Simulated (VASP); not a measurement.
# In3Se (Im-3m) in VASP: a series of runs

Runs on In3Se. Level: PBE. Tasks: single point, relaxation of cell and atoms.

Program: VASP 6.6.1. These are calculated values, not measurements. Logs are shortened: lines on timing, memory, paths and dates and some standing lists are left out, and cuts for length are marked.

### Step 1. The cell of the first run

It takes space group Im-3m (No. 229, cubic). The conventional cell has a = 6.193 Å, b = 6.193 Å, c = 6.193 Å, α = 90.00°, β = 90.00°, γ = 90.00°. In (site symmetry 4/mmm) has 4 In at 3.10 Å and 2 Se at 3.10 Å within 4.1 Å. Within 4.1 Å of Se (site symmetry m-3m) lie 6 In at 3.10 Å.

### Step 2. Single point, PBE (29.70 Å³/atom)

The input, INCAR:

```
SYSTEM = In3Se
  ALGO = Normal
  EDIFF = 1E-7
  ENCUT = 520
  GGA = PE
  ISIF = 2
  ISMEAR = 0
  LASPH = .True.
  LCHARG = .False.
  LREAL = .False.
  LWAVE = .False.
  NBANDS = 30
  NELM = 60
  PREC = Accurate
  SIGMA = 0.1
```

The input, KPOINTS:

```
k-points
0
Gamma
  12 12 12
  0 0 0
```

The input, POSCAR:

```
In3Se
1.0
   -3.0967047511      3.0967047511      3.0967047511
    3.0967047511     -3.0967047511      3.0967047511
    3.0967047511      3.0967047511     -3.0967047511
In Se
3 1
Direct
    0.0000000000      0.5000000000      0.5000000000
    0.5000000000      0.0000000000      0.5000000000
    0.5000000000      0.5000000000      0.0000000000
    0.0000000000      0.0000000000      0.0000000000
```

Potentials or basis: VASP PAW PBE potentials, release 64 (In_d, Se).

Command:

```
cat potpaw_PBE.64/In_d/POTCAR potpaw_PBE.64/Se/POTCAR > POTCAR
mpirun -np 1 vasp_std > vasp.out
```

OUTCAR:

```text
SYSTEM = In3Se
   EDIFF = 1E-7
   ENCUT = 520
   GGA = PE
   ISIF = 2
   ISMEAR = 0
   LASPH = .True.
   LREAL = .False.
   NELM = 60
   PREC = Accurate

 ion  position               nearest neighbor table
   1  0.000  0.500  0.500-   2 3.10   3 3.10   4 3.10   4 3.10   3 3.10   2 3.10
   2  0.500  0.000  0.500-   1 3.10   3 3.10   4 3.10   3 3.10   4 3.10   1 3.10
   3  0.500  0.500  0.000-   1 3.10   2 3.10   4 3.10   2 3.10   1 3.10   4 3.10
   4  0.000  0.000  0.000-   1 3.10   2 3.10   3 3.10   1 3.10   2 3.10   3 3.10

  LATTYP: Found a body centered cubic cell.
 ALAT       =     6.1934095022

  Lattice vectors:

 A1 = (  -3.0967047511,   3.0967047511,   3.0967047511)
 A2 = (   3.0967047511,  -3.0967047511,   3.0967047511)
 A3 = (   3.0967047511,   3.0967047511,  -3.0967047511)

Analysis of symmetry for initial positions (statically):
=====================================================================
 Subroutine PRICEL returns:
 Original cell was already a primitive cell.

 Routine SETGRP: Setting up the symmetry group for a
 body centered cubic supercell.

 Subroutine GETGRP returns: Found 48 space group operations
 (whereof 48 operations were pure point group operations)
 out of a pool of 48 trial point group operations.

The static configuration has the point symmetry O_h .

Analysis of symmetry for dynamics (positions and initial velocities):
=====================================================================
 Subroutine PRICEL returns:
 Original cell was already a primitive cell.

 Routine SETGRP: Setting up the symmetry group for a
 body centered cubic supercell.

 Subroutine GETGRP returns: Found 48 space group operations
 (whereof 48 operations were pure point group operations)
 out of a pool of 48 trial point group operations.

The dynamic configuration has the point symmetry O_h .

 Subroutine INISYM returns: Found 48 space group operations
 (whereof 48 operations are pure point group operations),
 and found     1 'primitive' translations

----------------------------------------------------------------------------------------

                                     Primitive cell

  volume of cell :     118.7844

  direct lattice vectors                    reciprocal lattice vectors
    -3.096704751  3.096704751  3.096704751     0.000000000  0.161461954  0.161461954
     3.096704751 -3.096704751  3.096704751     0.161461954  0.000000000  0.161461954
[... 83 lines left out ...]
   ISPIN  =      1    spin polarized calculation?
   LNONCOLLINEAR =      F non collinear calculations
   LSORBIT =      F    spin-orbit coupling
   LASPH  =      T    aspherical Exc in radial PAW
   ENCUT  =  520.0 eV  38.22 Ry    6.18 a.u.   9.97  9.97  9.97*2*pi/ulx,y,z
   NELM   =     60;   NELMIN=  2; NELMDL= -5     # of ELM steps
   EDIFF  = 0.1E-06   stopping-criterion for ELM
   LREAL  =      F    real-space projection
   EDIFFG = 0.1E-05   stopping-criterion for IOM
   NSW    =      0    number of steps for IOM
   IBRION =     -1    ionic relax: 0-MD 1-quasi-New 2-CG
   NFREE  =      0    steps in history (QN), initial steepest desc. (CG)
   ISIF   =      2    stress and relaxation
   ISYM   =      2    0-nonsym 1-usesym 2-fastsym
   POTIM  = 0.5000    time-step for ionic-motion
   TEBEG  =    0.0;   TEEND  =   0.0 temperature during run
   PSTRESS=    0.0 pullay stress
   NELECT =      45.0000    total number of electrons
   NUPDOWN=      -1.0000    fix difference up-down
   EMIN   =  10.00;   EMAX   =-10.00  energy-range for DOS
   EFERMI =   0.00;   METHOD = LEGACY
   ISMEAR =     0;   SIGMA  =   0.10  broadening in eV -4-tet -1-fermi 0-gaus
   EFERMI_NEDOS =   21; number of points for ismear=-14 and -15
   IALGO  =     38    algorithm
   IMIX   =      4    mixing-type and parameters
     AMIX     =   0.40;   BMIX     =  1.00
     AMIX_MAG =   1.60;   BMIX_MAG =  1.00
  volume/ion in A,a.u.               =      29.70       200.40
  Fermi-wavevector in a.u.,A,eV,Ry     =   1.184566  2.238505 19.091644  1.403196
  Thomas-Fermi vector in A             =   2.320777
   LORBIT       =      0    0 simple, 1 ext, 2 COOP (PROOUT), +10 PAW based schemes
   GGA     = PE    functional components
   LHFCALC =     F    Hartree Fock is set to
   AEXX    =    0.0000 exact exchange contribution
   IVDW    =     0    specifies the selected vdW correction
   LEPSILON=     F    determine dielectric tensor
   LRPA    =     F    only Hartree local field effects (RPA)
 non-spin polarized calculation
 Gauss-broadening in eV      SIGMA  =   0.10
  energy-cutoff  :      520.00
  volume of cell :      118.78
 maximum number of plane-waves:      3252
   NGX = 19   NGY = 19   NGZ = 19

 number of electron      44.9999974 magnetization

 Free energy of the ion-electron system (eV)
  ---------------------------------------------------
  ext. energy  EPLUGINS =         0.00000000
  ---------------------------------------------------
  free energy    TOTEN  =       -11.66151408 eV

  energy without entropy =      -11.65554220  energy(sigma->0) =      -11.65852814

 E-fermi :   4.8325     XC(G=0):  -9.3263

 val. band max:        4.8251015263   @ k =   0.0833   0.0000   0.0000
 cond. band min:       4.8717813947   @ k =  -0.1667   0.1667   0.0833
 fundamental gap:      0.0466798685
 Fermi energy:         4.8325350337

 k-point     1 :       0.0000    0.0000    0.0000
  band No.  band energies     occupation
      1      -9.8129      2.00000
      2      -9.8129      2.00000
      3      -9.6712      2.00000
      4      -9.6164      2.00000
      5      -9.6164      2.00000
      6      -9.6164      2.00000
[... 781 lines left out ...]
     29       9.7519      0.00000
     30      10.3717      0.00000

 [... further k-points ...]
[... 5 lines left out ...]
  --------------------------------------------------------------------------------------
  -------------------------------------------------------------------------------------
  Total       -1.3182578     -1.3182578     -1.3182578     -0.0000000     -0.0000000      0.0000000
  in kB      -17.7808098    -17.7808098    -17.7808098     -0.0000000     -0.0000000      0.0000000
  external PRESSURE =     -17.7808098 kB  Pullay stress =       0.0000000 kB

 VOLUME and BASIS-vectors are now :
 -----------------------------------------------------------------------------
  energy-cutoff  :      520.00
  volume of cell :      118.78
      direct lattice vectors                 reciprocal lattice vectors
    -3.096704751  3.096704751  3.096704751     0.000000000  0.161461954  0.161461954
     3.096704751 -3.096704751  3.096704751     0.161461954  0.000000000  0.161461954
     3.096704751  3.096704751 -3.096704751     0.161461954  0.161461954  0.000000000

 POSITION                                       TOTAL-FORCE (eV/Angst)
 -----------------------------------------------------------------------------------
      3.09670      0.00000      0.00000        -0.000000     -0.000000      0.000000
      0.00000      3.09670      0.00000         0.000000      0.000000     -0.000000
      0.00000      0.00000      3.09670         0.000000      0.000000     -0.000000
      0.00000      0.00000      0.00000         0.000000      0.000000     -0.000000
 -----------------------------------------------------------------------------------
    total drift:                               -0.000000     -0.000000      0.000000

  FREE ENERGIE OF THE ION-ELECTRON SYSTEM (eV)
  ---------------------------------------------------
  free  energy   TOTEN  =       -11.6615140828 eV

  energy  without entropy=      -11.6555422013  energy(sigma->0) =      -11.65852814
```

OSZICAR:

```text
N       E                     dE             d eps       ncg     rms          rms(c)
DAV:   1     0.404943458548E+03    0.40494E+03   -0.21394E+04  4320   0.183E+03
DAV:   2     0.297790396771E+02   -0.37516E+03   -0.36670E+03  4344   0.442E+02
DAV:   3    -0.101311369180E+02   -0.39910E+02   -0.38795E+02  5352   0.160E+02
DAV:   4    -0.119734809767E+02   -0.18423E+01   -0.18368E+01  5012   0.361E+01
DAV:   5    -0.120522624780E+02   -0.78782E-01   -0.78772E-01  6054   0.678E+00    0.456E+00
DAV:   6    -0.116486467454E+02    0.40362E+00   -0.10802E+00  6346   0.943E+00    0.264E+00
DAV:   7    -0.116603808607E+02   -0.11734E-01   -0.24906E-01  5256   0.240E+00    0.100E+00
DAV:   8    -0.116617860118E+02   -0.14052E-02   -0.27415E-02  6136   0.972E-01    0.329E-01
DAV:   9    -0.116622506025E+02   -0.46459E-03   -0.17331E-02  5950   0.790E-01    0.200E-01
DAV:  10    -0.116614927006E+02    0.75790E-03   -0.27586E-03  5932   0.372E-01    0.102E-01
DAV:  11    -0.116615160353E+02   -0.23335E-04   -0.53267E-04  6078   0.117E-01    0.416E-02
DAV:  12    -0.116615149162E+02    0.11190E-05   -0.33123E-05  5550   0.314E-02    0.210E-02
DAV:  13    -0.116615157441E+02   -0.82787E-06   -0.67161E-06  5308   0.109E-02    0.168E-02
DAV:  14    -0.116615143213E+02    0.14227E-05   -0.16435E-06  4646   0.619E-03    0.602E-03
DAV:  15    -0.116615140656E+02    0.25576E-06   -0.25835E-07  4486   0.267E-03    0.154E-03
DAV:  16    -0.116615140828E+02   -0.17259E-07   -0.10324E-08  2664   0.846E-04
   1 F= -.11661514E+02 E0= -.11658528E+02  d E =-.597188E-02
```

It took 4 min on 1 thread of Intel Xeon Platinum 8375C at 2.90GHz (Ice Lake), shared host; peak memory 0.38 GiB.

What came out:

```
Free energy            : -11.6615 eV
Pressure               : -1.8 GPa
Band gap on the k mesh : zero (an odd number of electrons rules out a gap without spin polarisation)
```

Caveat: spin-orbit coupling is left out, which moves the levels of the heavy elements.

### Step 3. Single point, PBE (30.82 Å³/atom)

This run uses another cell than the first one, of 30.82 Å³/atom.

The input, INCAR:

```
PREC     = Accurate       # precision mode
ENCUT    = 520            # plane-wave cutoff, eV
EDIFF    = 1E-7           # SCF threshold, eV
ISMEAR   = 0              # smearing method
SIGMA    = 0.1            # smearing width, eV
LREAL    = F              # projectors in reciprocal space
LASPH    = T              # aspherical terms in the spheres
NELM     = 60             # most SCF steps
ALGO     = Normal         # electronic algorithm
ISIF     = 2              # what is computed and relaxed
LWAVE    = F              # write WAVECAR
LCHARG   = F              # write CHGCAR
GGA      = PE             # functional
NBANDS   = 30             # bands
```

The input, KPOINTS:

```
regular mesh
0
Gamma
  12 12 12
```

The input, POSCAR:

```
In3Se
1.0
   -3.1351770669      3.1351770669      3.1351770669
    3.1351770669     -3.1351770669      3.1351770669
    3.1351770669      3.1351770669     -3.1351770669
In Se
3 1
Direct
    0.0000000000      0.5000000000      0.5000000000
    0.5000000000      0.0000000000      0.5000000000
    0.5000000000      0.5000000000      0.0000000000
    0.0000000000      0.0000000000      0.0000000000
```

Potentials or basis: VASP PAW PBE potentials, release 64 (In_d, Se).

Command:

```
cat potpaw_PBE.64/In_d/POTCAR potpaw_PBE.64/Se/POTCAR > POTCAR
mpirun -np 1 vasp_std > vasp.out
```

Run time: 4.5 min. Hardware: 1 thread of Intel Xeon Platinum 8375C at 2.90GHz (Ice Lake), shared host; peak memory 0.4 GiB.

The run converged. Its results:

| Quantity | Value |
| --- | --- |
| Free energy | -11.6009 eV |
| Pressure | -2.6 GPa |
| Band gap on the k mesh | zero (an odd number of electrons rules out a gap without spin polarisation) |

Levels at points of the mesh, in eV from the Fermi level:
```tsv
k point	band 18	band 19	band 20	band 21	band 22	band 23	band 24	band 25	band 26	band 27
(0.00, 0.00, 0.00)	-2.33	-2.33	-2.33	-1.71	-1.71	-0.24	-0.24	-0.24	4.16	4.16
(0.50, 0.00, 0.00)	-4.80	-3.60	-2.58	-0.87	-0.30	-0.15	1.67	2.12	3.68	4.66
(0.50, 0.50, 0.50)	-5.10	-3.51	-3.51	-3.51	0.12	0.52	0.52	0.52	6.47	6.47
```

Caveat: spin-orbit coupling is left out, which moves the levels of the heavy elements.

### Step 4. Relaxation of cell and atoms, PBE

This run uses another cell than the first one, of 26.66 Å³/atom.

The input, INCAR:

```
ALGO     = Normal         # electronic algorithm
EDIFF    = 1E-6           # SCF threshold, eV
EDIFFG   = -0.01          # ionic threshold
ENCUT    = 600            # plane-wave cutoff, eV
GGA      = PE             # functional
IBRION   = 2              # ionic algorithm
ISIF     = 3              # what is computed and relaxed
ISMEAR   = 0              # smearing method
LASPH    = True           # aspherical terms in the spheres
LCHARG   = False          # write CHGCAR
LREAL    = False          # projectors in reciprocal space
LWAVE    = False          # write WAVECAR
NELM     = 60             # most SCF steps
NSW      = 100            # ionic steps
PREC     = Accurate       # precision mode
SIGMA    = 0.1            # smearing width, eV
```

The input, KPOINTS:

```
k-points
0
Gamma
  12 12 12
```

The input, POSCAR:

```
In3Se
1.0
   -2.9873311400      2.9873311400      2.9873311400
    2.9873311400     -2.9873311400      2.9873311400
    2.9873311400      2.9873311400     -2.9873311400
In Se
3 1
Direct
    0.0000000000      0.5000000000      0.5000000000
    0.5000000000      0.0000000000      0.5000000000
    0.5000000000      0.5000000000      0.0000000000
    0.0000000000      0.0000000000      0.0000000000
```

Command:

```
cat potpaw_PBE.64/In_d/POTCAR potpaw_PBE.64/Se/POTCAR > POTCAR
mpirun -np 1 vasp_std > vasp.out
```

Wall time 7.6 min (1 thread of Intel Xeon Platinum 8375C at 2.90GHz (Ice Lake), shared host); peak memory 0.42 GiB.

It converged, with:

| Quantity | Value |
| --- | --- |
| Free energy | -11.6994 eV |
| Relaxed volume | 27.94 Å³/atom |
| Relaxed cell | a = 5.256 Å, b = 5.256 Å, c = 5.256 Å, α = 109.47°, β = 109.47°, γ = 109.47° |
| Space group after relaxing (to 0.1 Å) | Im-3m (No. 229) |
| Energy gained by relaxing | 7.8 meV/atom |
| Ionic steps | 2 |
| Pressure after relaxing | 0.0 GPa |
| Band gap on the k mesh | zero (an odd number of electrons rules out a gap without spin polarisation) |

Step by step:
```csv
step,energy change (eV),largest force (eV/Å),pressure (GPa),volume (Å³)
1,0.0000,0.0000,1.97,106.64
2,-0.0311,0.0000,0.04,111.77
```

Final structure:
```
In Se
1.0
    -3.03452    3.03452    3.03452
     3.03452   -3.03452    3.03452
     3.03452    3.03452   -3.03452
In Se
3 1
Direct
  0.00000 0.50000 0.50000
  0.50000 0.00000 0.50000
  0.50000 0.50000 0.00000
  0.00000 0.00000 0.00000
```

Levels at points of the mesh, in eV from the Fermi level:
| k point | band 20 | band 21 | band 22 | band 23 | band 24 | band 25 |
| --- | --- | --- | --- | --- | --- | --- |
| (0.00, 0.00, 0.00) | -2.66 | -1.37 | -1.37 | -0.32 | -0.32 | -0.32 |
| (0.50, 0.00, 0.00) | -2.93 | -1.05 | -0.23 | -0.05 | 1.75 | 2.18 |
| (0.50, 0.50, 0.50) | -3.98 | -3.98 | 0.55 | 0.55 | 0.55 | 0.79 |

Caveat: spin-orbit coupling is left out, which moves the levels of the heavy elements.

### Step 5. Overview

| task | cell | cutoff (eV) | gap on the mesh (eV) | pressure (GPa) |
| --- | --- | --- | --- | --- |
| single point | a = 5.364 Å, angles 109.5°, 4 atoms | 520 | none | -1.8 |
| single point | a = 5.430 Å, angles 109.5°, 4 atoms | 520 | none | -2.6 |
| relaxation of cell and atoms | relaxed from a = 5.174 Å, angles 109.5°, 4 atoms | 600 | none | 0.0 |

Alike in all rows: level PBE; potentials or basis VASP PAW PBE potentials, release 64 (In_d, Se); no spin polarisation; k mesh 12 × 12 × 12; smearing gaussian 0.1 eV.

Caveats: spin-orbit coupling is left out, which moves the levels of the heavy elements.

Absolute energies hang on the potentials; compare differences alone.

The gap in the log of VASP goes by the Fermi energy; the results here count the filled bands.